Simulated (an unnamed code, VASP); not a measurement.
**One calculation of PdPt3Se8, two programs**

The input INCAR:

```
SYSTEM = PdPt3Se8
PREC     = Accurate       ! precision mode
ENCUT    = 520            ! plane-wave cutoff, eV
EDIFF    = 1E-6           ! SCF threshold, eV
ISMEAR   = 0              ! smearing method
SIGMA    = 0.1            ! smearing width, eV
LREAL    = .FALSE.        ! projectors in reciprocal space
LASPH    = .TRUE.         ! aspherical terms in the spheres
NELM     = 60             ! most SCF steps
ALGO     = Normal         ! electronic algorithm
ISIF     = 2              ! what is computed and relaxed
LWAVE    = .FALSE.        ! write WAVECAR
LCHARG   = .TRUE.         ! write CHGCAR
GGA      = PE             ! functional
LELF     = .TRUE.         ! ELF
LVHAR    = .TRUE.       
NBANDS   = 56             ! bands
```

Contents of KPOINTS:

```
Automatic mesh
0
G
  4 4 2
  0 0 0
```

POSCAR

```
PdPt3Se8
1.0
    5.7511567000      0.0000000000      0.0000000000
    0.0031189000      5.9137740000      0.0000000000
    0.0373824000      0.0589118000      9.3332867000
Pd Pt Se
1 3 8
Direct
    0.5000000000      0.5000000000      0.0000000000
    0.0000000000      0.0000000000      0.0000000000
    0.5000000000      0.0000000000      0.5000000000
    0.0000000000      0.5000000000      0.5000000000
    0.8864980000      0.1210110000      0.5800410000
    0.6126350000      0.8792170000      0.0795160000
    0.3874620000      0.3789360000      0.4199950000
    0.1108020000      0.6223130000      0.9197960000
    0.1135020000      0.8789890000      0.4199590000
    0.3873650000      0.1207830000      0.9204840000
    0.6125380000      0.6210640000      0.5800050000
    0.8891980000      0.3776870000      0.0802040000
```

Input for the unnamed code:

```yaml
crystal:
  lattice:
    - [5.7511567, 0.0, 0.0]
    - [0.0031189, 5.913774, 0.0]
    - [0.0373824, 0.0589118, 9.3332867]
  atoms:
    - { symbol: Pd, position: [0.5, 0.5, 0.0] }
    - { symbol: Pt, position: [0.0, 0.0, 0.0] }
    - { symbol: Pt, position: [0.5, 0.0, 0.5] }
    - { symbol: Pt, position: [0.0, 0.5, 0.5] }
    - { symbol: Se, position: [0.886498, 0.121011, 0.580041] }
    - { symbol: Se, position: [0.612635, 0.879217, 0.079516] }
    - { symbol: Se, position: [0.387462, 0.378936, 0.419995] }
    - { symbol: Se, position: [0.110802, 0.622313, 0.919796] }
    - { symbol: Se, position: [0.113502, 0.878989, 0.419959] }
    - { symbol: Se, position: [0.387365, 0.120783, 0.920484] }
    - { symbol: Se, position: [0.612538, 0.621064, 0.580005] }
    - { symbol: Se, position: [0.889198, 0.377687, 0.080204] }
basis:
  ecutwfc: 420
kpoints:
  mp_grid: { grid: [4, 4, 2] }
hamiltonian:
  xc: pbe
scf:
  occupations: { method: gaussian, width: 0.1 }
  lower_state_search: "off"
output:
  forces: true
  stress: true
  eigenvalues: true
```

Alike in both runs: task single point; functional PBE; k mesh 4 × 4 × 2; occupations gaussian, width 0.1 eV; no spin polarisation.

|  | VASP | unnamed code |
| --- | --- | --- |
| version | VASP 6.6.1 | unnamed code |
| potentials or method | VASP PAW PBE potentials, release 64 (Pd, Pt, Se) | scalar-relativistic, plane waves, PAW |
| plane-wave cutoff (eV) | 520 | 420 |
| valence electrons in the cell | 88 | 200 |

The unnamed code gave:

* gap on the k mesh at the Fermi level (eV): 1.11
* least direct gap on the mesh (eV): 1.35
* pressure (GPa): 0.0
* rms of the force components (eV/Å): 0.001

Q: What did VASP give for the same quantities?

A: gap on the k mesh at the Fermi level (eV): 1.10; least direct gap on the mesh (eV): 1.33; pressure (GPa): 0.0; rms of the force components (eV/Å): 0.009.

Atom by atom the forces differ by 0.009 eV/Å (rms over components). The functional is the same, so the differences come from potentials, cutoffs and numerics. VASP's potentials hold 88 valence electrons a cell and the unnamed code's 200, so a difference there can come from the potentials and not from the codes.

Neither program's run includes spin-orbit coupling.

How long it took:

|  | unnamed code | VASP |
| --- | --- | --- |
| wall time | 5.4 s | not given |
| run on | 4 threads | 1 core |
| processor | Intel Xeon 6975P-C (Granite Rapids) | Intel Xeon Platinum 8259CL (Skylake/Cascade Lake) |
| launch command | `dft run input.yaml --threads 4 --pin off --max-ram 8192MiB --backend cpu --events-out ev --progress --plain --runs-dir out` | `mpirun -np 1 vasp_std > vasp.out` |

Each run was timed once on a host shared with other jobs, which can slow it. A time includes anything else that the run computed. The unnamed code was a development build. These times show the scale of the cost.
